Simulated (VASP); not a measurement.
# Cd3Se (I4/mmm) in VASP: a series of runs

Cd3Se is run at these levels: PBEsol; tasks: single point.

All numbers are computed with VASP 6.6.1; they aren't measurements. Logs are shortened: lines on timing, memory, paths and dates and some standing lists are left out, and cuts for length are marked.

## Step 1: The cell of the first run

It takes space group I4/mmm (No. 139, tetragonal). The conventional cell has a = 4.027 Å, b = 4.027 Å, c = 12.010 Å, α = 90.00°, β = 90.00°, γ = 90.00°. Within 3.8 Å of Cd (site symmetry 4/mmm) lie 4 Se at 2.85 Å and 8 Cd at 3.61 Å. Cd (site symmetry -4m2) has 8 Cd at 2.85 to 3.61 Å and 4 Se at 3.61 Å within 3.8 Å. Se (site symmetry 4/mmm) has 12 Cd at 2.85 to 3.61 Å within 3.8 Å.

## Step 2: Single point, PBEsol (24.34 Å³/atom)

Contents of INCAR:

```
SYSTEM = Cd3Se
ALGO = Normal
EDIFF = 1E-7
ENCUT = 520
GGA = PS
ISIF = 2
ISMEAR = -1
LASPH = .True.
LCHARG = .True.
LELF = .True.
LREAL = .False.
LVHAR = .True.
LWAVE = .False.
NBANDS = 29
NELM = 60
PREC = Accurate
SIGMA = 0.05
```

Contents of KPOINTS:

```
k-points
0
Gamma
  9 9 9
  0 0 0
```

Contents of POSCAR:

```
Cd3Se
1.0
   -2.0133691727      2.0133691727      6.0048120774
    2.0133691727     -2.0133691727      6.0048120774
    2.0133691727      2.0133691727     -6.0048120774
Cd Se
3 1
Direct
    0.5000000000      0.5000000000      0.0000000000
    0.2500000000      0.7500000000      0.5000000000
    0.7500000000      0.2500000000      0.5000000000
    0.0000000000      0.0000000000      0.0000000000
```

Potentials or basis: VASP PAW PBE potentials, release 64 (Cd, Se).

Launch:

```
> cat potpaw_PBE.64/Cd/POTCAR potpaw_PBE.64/Se/POTCAR > POTCAR
> mpirun -np 1 vasp_std > vasp.out
```

OUTCAR:

```text
SYSTEM = Cd3Se
   EDIFF = 1E-7
   ENCUT = 520
   GGA = PS
   ISIF = 2
   ISMEAR = -1
   LASPH = .True.
   LREAL = .False.
   NELM = 60
   PREC = Accurate

 ion  position               nearest neighbor table
   1  0.500  0.500  0.000-   4 2.85   4 2.85   4 2.85   4 2.85   3 3.61   2 3.61   3 3.61   3 3.61
                             2 3.61   2 3.61   3 3.61   2 3.61
   2  0.250  0.750  0.500-   3 2.85   3 2.85   3 2.85   3 2.85   1 3.61   1 3.61   1 3.61   1 3.61

   3  0.750  0.250  0.500-   2 2.85   2 2.85   2 2.85   2 2.85   1 3.61   1 3.61   1 3.61   1 3.61

   4  0.000  0.000  0.000-   1 2.85   1 2.85   1 2.85   1 2.85

  LATTYP: Found a body centered tetragonal cell.
 ALAT       =     4.0267383454
 C/A-ratio  =     2.9824694640

  Lattice vectors:

 A1 = (  -2.0133691727,   2.0133691727,   6.0048120774)
 A2 = (   2.0133691727,  -2.0133691727,   6.0048120774)
 A3 = (   2.0133691727,   2.0133691727,  -6.0048120774)

Analysis of symmetry for initial positions (statically):
=====================================================================
 Subroutine PRICEL returns:
 Original cell was already a primitive cell.

 Routine SETGRP: Setting up the symmetry group for a
 body centered tetragonal supercell.

 Subroutine GETGRP returns: Found 16 space group operations
 (whereof 16 operations were pure point group operations)
 out of a pool of 16 trial point group operations.

The static configuration has the point symmetry D_4h.

Analysis of symmetry for dynamics (positions and initial velocities):
=====================================================================
 Subroutine PRICEL returns:
 Original cell was already a primitive cell.

 Routine SETGRP: Setting up the symmetry group for a
 body centered tetragonal supercell.

 Subroutine GETGRP returns: Found 16 space group operations
 (whereof 16 operations were pure point group operations)
 out of a pool of 16 trial point group operations.

The dynamic configuration has the point symmetry D_4h.

 Subroutine INISYM returns: Found 16 space group operations
 (whereof 16 operations are pure point group operations),
 and found     1 'primitive' translations

----------------------------------------------------------------------------------------

                                     Primitive cell

  volume of cell :      97.3658

  direct lattice vectors                    reciprocal lattice vectors
    -2.013369173  2.013369173  6.004812077     0.000000000  0.248339950  0.083266552
     2.013369173 -2.013369173  6.004812077     0.248339950  0.000000000  0.083266552
     2.013369173  2.013369173 -6.004812077     0.248339950  0.248339950  0.000000000

  length of vectors
     6.645681224  6.645681224  6.645681224     0.261927566  0.261927566  0.351205726

  position of ions in fractional coordinates (direct lattice)
     0.500000000  0.500000000  0.000000000
     0.250000000  0.750000000  0.500000000
     0.750000000  0.250000000  0.500000000
     0.000000000  0.000000000  0.000000000

  ion indices of the primitive-cell ions
   primitive index   ion index
                 1           1
                 2           2
                 3           3
                 4           4

----------------------------------------------------------------------------------------

 KPOINTS: k-points

Automatic generation of k-mesh.
 Grid dimensions read from file:
 generate k-points for:    9    9    9

 Generating k-lattice:

  Cartesian coordinates                     Fractional coordinates (reciprocal lattice)
     0.000000000  0.027593328  0.009251839     0.111111111  0.000000000  0.000000000
     0.027593328  0.000000000  0.009251839     0.000000000  0.111111111  0.000000000
     0.027593328  0.027593328  0.000000000     0.000000000  0.000000000  0.111111111

  Length of vectors
     0.029103063  0.029103063  0.039022858

  Shift w.r.t. Gamma in fractional coordinates (k-lattice)
     0.000000000  0.000000000  0.000000000

 Subroutine IBZKPT returns following result:
 ===========================================

 Found     75 irreducible k-points:

 Following reciprocal coordinates:
            Coordinates               Weight
  0.000000  0.000000  0.000000      1.000000
  0.111111  0.000000 -0.000000      8.000000
  0.222222  0.000000  0.000000      8.000000
  0.333333  0.000000 -0.000000      8.000000
  0.444444  0.000000  0.000000      8.000000
  0.111111  0.111111 -0.000000      8.000000
[... 16 lines left out ...]
 -0.333333  0.333333  0.000000      4.000000
  0.444444  0.444444  0.000000      8.000000
 [... further k-points ...]
   k-points           NKPTS =     75   k-points in BZ     NKDIM =     75   number of bands    NBANDS=     29
   number of dos      NEDOS =    301   number of ions     NIONS =      4
   total plane-waves  NPLWV = 125000
   dimension x,y,z NGX =    50 NGY =   50 NGZ =   50
   dimension x,y,z NGXF=   100 NGYF=  100 NGZF=  100
   ions per type =               3   1
   NGX,Y,Z   is equivalent  to a cutoff of  12.51, 12.51, 12.51 a.u.
   NGXF,Y,Z  is equivalent  to a cutoff of  25.02, 25.02, 25.02 a.u.
 SYSTEM =  Cd3Se
   PREC   = accura    normal or accurate (medium, high low for compatibility)
   ISTART =      0    job   : 0-new  1-cont  2-samecut
   ICHARG =      2    charge: 1-file 2-atom 10-const
   ISPIN  =      1    spin polarized calculation?
   LNONCOLLINEAR =      F non collinear calculations
   LSORBIT =      F    spin-orbit coupling
   LASPH  =      T    aspherical Exc in radial PAW
   ENCUT  =  520.0 eV  38.22 Ry    6.18 a.u.  12.36 12.36 12.36*2*pi/ulx,y,z
   NELM   =     60;   NELMIN=  2; NELMDL= -5     # of ELM steps
   EDIFF  = 0.1E-06   stopping-criterion for ELM
   LREAL  =      F    real-space projection
   EDIFFG = 0.1E-05   stopping-criterion for IOM
   NSW    =      0    number of steps for IOM
   IBRION =     -1    ionic relax: 0-MD 1-quasi-New 2-CG
   NFREE  =      0    steps in history (QN), initial steepest desc. (CG)
   ISIF   =      2    stress and relaxation
   ISYM   =      2    0-nonsym 1-usesym 2-fastsym
   POTIM  = 0.5000    time-step for ionic-motion
   TEBEG  =    0.0;   TEEND  =   0.0 temperature during run
   PSTRESS=    0.0 pullay stress
   NELECT =      42.0000    total number of electrons
   NUPDOWN=      -1.0000    fix difference up-down
   EMIN   =  10.00;   EMAX   =-10.00  energy-range for DOS
   EFERMI =   0.00;   METHOD = LEGACY
   ISMEAR =    -1;   SIGMA  =   0.05  broadening in eV -4-tet -1-fermi 0-gaus
   EFERMI_NEDOS =   21; number of points for ismear=-14 and -15
   IALGO  =     38    algorithm
   IMIX   =      4    mixing-type and parameters
     AMIX     =   0.40;   BMIX     =  1.00
     AMIX_MAG =   1.60;   BMIX_MAG =  1.00
  volume/ion in A,a.u.               =      24.34       164.26
  Fermi-wavevector in a.u.,A,eV,Ry     =   1.236961  2.337516 20.817885  1.530071
  Thomas-Fermi vector in A             =   2.371547
   LORBIT       =      0    0 simple, 1 ext, 2 COOP (PROOUT), +10 PAW based schemes
   GGA     = PS    functional components
   LHFCALC =     F    Hartree Fock is set to
   AEXX    =    0.0000 exact exchange contribution
   IVDW    =     0    specifies the selected vdW correction
   LEPSILON=     F    determine dielectric tensor
   LRPA    =     F    only Hartree local field effects (RPA)
 non-spin polarized calculation
  energy-cutoff  :      520.00
  volume of cell :       97.37
 maximum number of plane-waves:      2663
 NGX is ok and might be reduce to    50

 number of electron      41.9999993 magnetization

 Free energy of the ion-electron system (eV)
  ---------------------------------------------------
  ext. energy  EPLUGINS =         0.00000000
  ---------------------------------------------------
  free energy    TOTEN  =        -7.50161731 eV

  energy without entropy =       -7.49385751  energy(sigma->0) =       -7.49773741

 E-fermi :   2.1877     XC(G=0): -10.3317

 val. band max:        2.1460418928   @ k =  -0.1111  -0.3333   0.1111
 cond. band min:       2.1900934335   @ k =   0.3333   0.3333   0.1111
 fundamental gap:      0.0440515407
 Fermi energy:         2.1876561714

 k-point     1 :       0.0000    0.0000    0.0000
  band No.  band energies     occupation
      1     -10.9255      2.00000
      2      -7.4197      2.00000
      3      -7.1548      2.00000
      4      -6.9984      2.00000
      5      -6.5574      2.00000
      6      -6.5574      2.00000
[... 21 lines left out ...]
     28      10.7703      0.00000
     29      10.7703      0.00000

 k-point     2 :       0.1111    0.0000   -0.0000
  band No.  band energies     occupation
      1     -10.8715      2.00000
      2      -7.3699      2.00000
      3      -7.1063      2.00000
      4      -6.9467      2.00000
      5      -6.5559      2.00000
      6      -6.5456      2.00000
[... 21 lines left out ...]
     28      10.0778      0.00000
     29      10.3525      0.00000

 k-point     3 :       0.2222    0.0000    0.0000
  band No.  band energies     occupation
      1     -10.7269      2.00000
      2      -7.2228      2.00000
      3      -6.9679      2.00000
      4      -6.8093      2.00000
      5      -6.5451      2.00000
      6      -6.5172      2.00000
[... 21 lines left out ...]
     28      10.0400      0.00000
     29      10.2867      0.00000

 k-point     4 :       0.3333    0.0000   -0.0000
  band No.  band energies     occupation
      1     -10.5457      2.00000
      2      -6.9857      2.00000
      3      -6.7625      2.00000
      4      -6.6408      2.00000
      5      -6.5218      2.00000
      6      -6.5129      2.00000
[... 21 lines left out ...]
     28       9.0304      0.00000
     29      10.4673      0.00000

 k-point     5 :       0.4444    0.0000    0.0000
  band No.  band energies     occupation
      1     -10.4150      2.00000
      2      -6.6755      2.00000
      3      -6.6081      2.00000
      4      -6.5393      2.00000
      5      -6.5135      2.00000
      6      -6.4579      2.00000
[... 21 lines left out ...]
     28       9.3315      0.00000
     29       9.5876      0.00000
[... 510 lines left out ...]
     28      10.3547      0.00000
     29      11.1462      0.00000

 k-point    22 :      -0.4444    0.3333   -0.0000
  band No.  band energies     occupation
      1     -10.4170      2.00000
      2      -7.0354      2.00000
      3      -6.8827      2.00000
      4      -6.7279      2.00000
      5      -6.6560      2.00000
      6      -6.3952      2.00000
[... 21 lines left out ...]
     28      10.1226      0.00000
     29      11.0126      0.00000

 k-point    23 :      -0.3333    0.3333    0.0000
  band No.  band energies     occupation
      1     -10.4475      2.00000
      2      -7.1131      2.00000
      3      -6.7147      2.00000
      4      -6.6725      2.00000
      5      -6.5637      2.00000
      6      -6.4693      2.00000
[... 21 lines left out ...]
     28       9.1848      0.00000
     29      10.9975      0.00000

 k-point    24 :       0.4444    0.4444    0.0000
  band No.  band energies     occupation
      1     -10.4160      2.00000
      2      -7.0610      2.00000
      3      -7.0081      2.00000
      4      -6.7630      2.00000
      5      -6.7261      2.00000
      6      -6.4115      2.00000
[... 21 lines left out ...]
     28      10.9158      0.00000
     29      11.4176      0.00000

 [... further k-points ...]

------------------------ aborting loop because EDIFF is reached ----------------------------------------

  FORCE on cell =-STRESS in cart. coord.  units (eV):
  Direction    XX          YY          ZZ          XY          YZ          ZX
  --------------------------------------------------------------------------------------
  -------------------------------------------------------------------------------------
  Total       -1.4498185     -1.4498185     -0.7465403      0.0000000      0.0000000     -0.0000000
  in kB      -23.8571172    -23.8571172    -12.2845035      0.0000000      0.0000000     -0.0000000
  external PRESSURE =     -19.9995793 kB  Pullay stress =       0.0000000 kB

 VOLUME and BASIS-vectors are now :
 -----------------------------------------------------------------------------
  energy-cutoff  :      520.00
  volume of cell :       97.37
      direct lattice vectors                 reciprocal lattice vectors
    -2.013369173  2.013369173  6.004812077     0.000000000  0.248339950  0.083266552
     2.013369173 -2.013369173  6.004812077     0.248339950  0.000000000  0.083266552
     2.013369173  2.013369173 -6.004812077     0.248339950  0.248339950  0.000000000

 POSITION                                       TOTAL-FORCE (eV/Angst)
 -----------------------------------------------------------------------------------
      0.00000      0.00000      6.00481         0.000000      0.000000     -0.000000
      2.01337      0.00000      3.00241         0.000000     -0.000000     -0.000000
      0.00000      2.01337      3.00241        -0.000000      0.000000      0.000000
      0.00000      0.00000      0.00000         0.000000      0.000000     -0.000000
 -----------------------------------------------------------------------------------
    total drift:                               -0.000000      0.000000      0.000000

  FREE ENERGIE OF THE ION-ELECTRON SYSTEM (eV)
  ---------------------------------------------------
  free  energy   TOTEN  =        -7.5016173099 eV

  energy  without entropy=       -7.4938575091  energy(sigma->0) =       -7.49773741
```

Run time: 3.9 min. Hardware: 1 thread of AMD EPYC 9R45 (Zen 5), shared host; peak memory 0.42 GiB.

Results:

```
Free energy            : -7.5016 eV
Pressure               : -2.0 GPa
Band gap on the k mesh : zero (bands 21 and 22 overlap by 1.68 eV)
```

Stress tensor (GPa, compression positive):
```
-2.39  0.00  0.00
 0.00 -2.39  0.00
 0.00  0.00 -1.23
```

Levels at points of the mesh, in eV from the Fermi level:
```
           k point  band 18  band 19  band 20  band 21  band 22  band 23  band 24  band 25
(0.00, 0.00, 0.00)    -3.77    -2.02    -2.02    -0.54     2.40     2.72     2.72     4.53
```

Caveat: the PAW data sets were made with another functional, which shifts forces and pressure a little.

## Step 3: Single point, PBEsol (24.85 Å³/atom)

This run uses another cell than the first one, of 24.85 Å³/atom.

Contents of INCAR:

```
ALGO = Normal ; EDIFF = 1E-6
ENCUT = 520 ; GGA = PS
ISIF = 2 ; ISMEAR = -1
LASPH = T ; LCHARG = F
LREAL = F ; LWAVE = F
NBANDS = 29 ; NELM = 80
PREC = Accurate ; SIGMA = 0.05
```

Contents of KPOINTS:

```
k-points
0
Gamma
  9 9 9
```

Contents of POSCAR:

```
Cd3Se
1.0
   -2.0272549161      2.0272549161      6.0462258831
    2.0272549161     -2.0272549161      6.0462258831
    2.0272549161      2.0272549161     -6.0462258831
Cd Se
3 1
Direct
    0.5000000000      0.5000000000      0.0000000000
    0.2500000000      0.7500000000      0.5000000000
    0.7500000000      0.2500000000      0.5000000000
    0.0000000000      0.0000000000      0.0000000000
```

Potentials or basis: VASP PAW PBE potentials, release 64 (Cd, Se).

Launch:

```
> cat potpaw_PBE.64/Cd/POTCAR potpaw_PBE.64/Se/POTCAR > POTCAR
> mpirun -np 1 vasp_std > vasp.out
```

Wall time 3.4 min (1 thread of AMD EPYC 9R45 (Zen 5), shared host); peak memory 0.43 GiB.

The run converged. Its results:

| Quantity | Value |
| --- | --- |
| Free energy | -7.4712 eV |
| Pressure | -2.8 GPa |
| Band gap on the k mesh | zero (bands 21 and 22 overlap by 1.64 eV) |

Stress tensor (GPa, compression positive):
```
-3.38  0.00  0.00
 0.00 -3.38  0.00
 0.00  0.00 -1.62
```

Levels at points of the mesh, in eV from the Fermi level:
```
           k point  band 19  band 20  band 21  band 22  band 23  band 24
(0.00, 0.00, 0.00)    -1.96    -1.96    -0.57     2.38     2.72     2.72
```

Caveat: the PAW data sets were made with another functional, which shifts forces and pressure a little.

The gap in the log of VASP goes by the Fermi energy; the results here count the filled bands.